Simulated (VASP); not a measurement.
The system is ScHO2.

```
CELL_PARAMETERS angstrom
1.61659 0.93334 4.53092
-1.61659 0.93334 4.53092
0.00000 -1.86668 4.53092
ATOMIC_POSITIONS crystal
Sc 0.00000 0.00000 0.00000
H 0.50000 0.50000 0.50000
O 0.58970 0.58970 0.58970
O 0.41030 0.41030 0.41030
```

| Item | Value |
| --- | --- |
| Program | VASP 6.6.1 |
| Task | relaxation of cell and atoms |
| Functional | r2SCAN |
| Potentials or basis | VASP PAW PBE potentials, release 64 (Sc_sv, H, O) |
| Cutoff | 600 eV |
| k mesh | 9 × 9 × 9 |
| Occupations | fermi-dirac, width 0.05 eV |
| Spin | no spin polarisation |

At the start: pressure -3.2 GPa; volume 10.25 Å³/atom.

Task: How do energy, volume and symmetry change on relaxing?

Result: Over 3 steps the energy falls by 2.3 meV/atom and the volume is 10.06 Å³/atom (-1.9 %); space group R-3m (No. 166, to 0.1 Å) before and after.

The path:
| step | energy change (eV) | largest force (eV/Å) | pressure (GPa) | volume (Å³) |
| --- | --- | --- | --- | --- |
| 1 | 0.0000 | 0.0361 | -3.24 | 41.02 |
| 2 | -0.0059 | 0.0688 | 1.95 | 39.80 |
| 3 | -0.0090 | 0.0269 | 0.00 | 40.24 |

Final structure:
```
CELL_PARAMETERS angstrom
1.60896 0.92893 4.48758
-1.60896 0.92893 4.48758
0.00000 -1.85787 4.48758
ATOMIC_POSITIONS crystal
Sc 0.00000 0.00000 0.00000
H 0.50000 0.50000 0.50000
O 0.58962 0.58962 0.58962
O 0.41038 0.41038 0.41038
```

Caveat: the PAW data sets were made with another functional, which shifts forces and pressure a little.

Time and hardware: the r2SCAN cell relaxation behind this (4 atoms in its input) took 8.5 min of wall time on one MPI rank of Intel Xeon 6975P-C (Granite Rapids). Launch command: `mpirun -np 1 vasp_std > vasp.out`. The host was shared, so the time is rough.
